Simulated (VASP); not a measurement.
ZnS: single point with r2SCAN

ZnS:

```
CELL_PARAMETERS angstrom
0.00000 2.69455 2.69455
2.69455 0.00000 2.69455
2.69455 2.69455 0.00000
ATOMIC_POSITIONS crystal
Zn 0.00000 0.00000 0.00000
S 0.75000 0.75000 0.75000
```

```
Program                : VASP 6.6.1
Task                   : single point
Functional             : r2SCAN
Potentials or basis    : VASP PAW PBE potentials, release 64 (Zn, S)
Cutoff                 : 550 eV
k mesh                 : 8 × 8 × 8
Occupations            : gaussian, width 0.02 eV
Spin                   : no spin polarisation
Dipole correction      : no
Further INCAR settings : ALGO = Normal; EDIFF = 1e-06; NBANDS = 16
```

The pressure is 0.0 GPa and the band gap on the k mesh is 2.71 eV.

Levels at points of the mesh, in eV from the valence-band top:
| k point | band 7 | band 8 | band 9 | band 10 | band 11 | band 12 |
| --- | --- | --- | --- | --- | --- | --- |
| (0.00, 0.00, 0.00) | 0.00 | 0.00 | 0.00 | 2.71 | 6.90 | 6.90 |
| (0.50, 0.00, 0.00) | -5.45 | -0.90 | -0.90 | 3.83 | 7.39 | 7.39 |
| (0.50, 0.50, 0.00) | -4.65 | -2.31 | -2.31 | 3.71 | 4.48 | 11.83 |

It took 86 s on 1 thread of Intel Xeon 8481C, on a shared host, peak memory 0.18 GiB.

Caveat: the PAW data sets were made with another functional, which shifts forces and pressure a little.
